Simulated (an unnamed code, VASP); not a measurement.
## BN in VASP and in the unnamed code

File INCAR:

```
SYSTEM = BN
PREC = Accurate
ENCUT = 520
EDIFF = 1E-6
ISMEAR = 0
SIGMA = 0.02
LREAL = .FALSE.
LASPH = .TRUE.
NELM = 60
ALGO = Normal
ISIF = 2
LWAVE = .FALSE.
LCHARG = .FALSE.
GGA = PE
NBANDS = 16
```

File KPOINTS:

```
Automatic mesh
0
G
  12 12 6
  0 0 0
```

The input POSCAR:

```
BN
1.0
    2.5545414021      0.0000000000      0.0000000000
   -1.2772707011      2.2122977492      0.0000000000
    0.0000000000      0.0000000000      4.2245536550
B N
2 2
Direct
    0.6666666667      0.3333333333      0.9998056378
    0.3333333333      0.6666666667      0.4998056378
    0.6666666667      0.3333333333      0.6251943622
    0.3333333333      0.6666666667      0.1251943622
```

Input for the unnamed code:

```yaml
crystal:
  lattice:
    - [2.5545414021, 0.0, 0.0]
    - [-1.2772707011, 2.2122977492, 0.0]
    - [0.0, 0.0, 4.224553655]
  atoms:
    - { symbol: B, position: [0.6666666667, 0.3333333333, 0.9998056378] }
    - { symbol: B, position: [0.3333333333, 0.6666666667, 0.4998056378] }
    - { symbol: "N", position: [0.6666666667, 0.3333333333, 0.6251943622] }
    - { symbol: "N", position: [0.3333333333, 0.6666666667, 0.1251943622] }
basis:
  ecutwfc: 420
kpoints:
  mp_grid: { grid: [12, 12, 6] }
hamiltonian:
  xc: pbe
scf:
  occupations: { method: gaussian, width: 0.02 }
output:
  eigenvalues: true
  states_by_energy: {}
checkpoint:
  read: start.run
  write: ck
  compress: false
  write_wavefunctions: false
  write_every: 100000
```

Alike in both runs: task single point; functional PBE; k mesh 12 × 12 × 6; occupations gaussian, width 0.02 eV; no spin polarisation.

```csv
,VASP,unnamed code
version,VASP 6.6.1,unnamed code
potentials or method,"VASP PAW PBE potentials, release 64 (B, N)","scalar-relativistic, plane waves, PAW"
plane-wave cutoff (eV),520,420
valence electrons in the cell,16,16
```

|  | VASP | unnamed code | unnamed code less VASP |
| --- | --- | --- | --- |
| gap on the k mesh at the Fermi level (eV) | 5.21 | 5.23 | +0.017 |
| least direct gap on the mesh (eV) | 8.24 | 8.25 | +0.007 |

With one functional, cell and mesh, what is left measures potentials, basis and numerics.

Time and hardware:

|  | VASP | unnamed code |
| --- | --- | --- |
| wall time | not given | 110 s |
| run on | 1 core | 1 thread |
| processor | AMD EPYC 9R45 (Zen 5) | AMD EPYC 7R43 (Zen 3) |
| launch command | `mpirun -np 1 vasp_std > vasp.out` | `dft run input.yaml --threads 1 --pin off --max-ram 3072MiB --backend cpu --events-out ev --progress --plain --runs-dir out` |

Each run was timed once on a shared host, so it is rough. A run may also have computed things that aren't shown. The unnamed code was a development build.
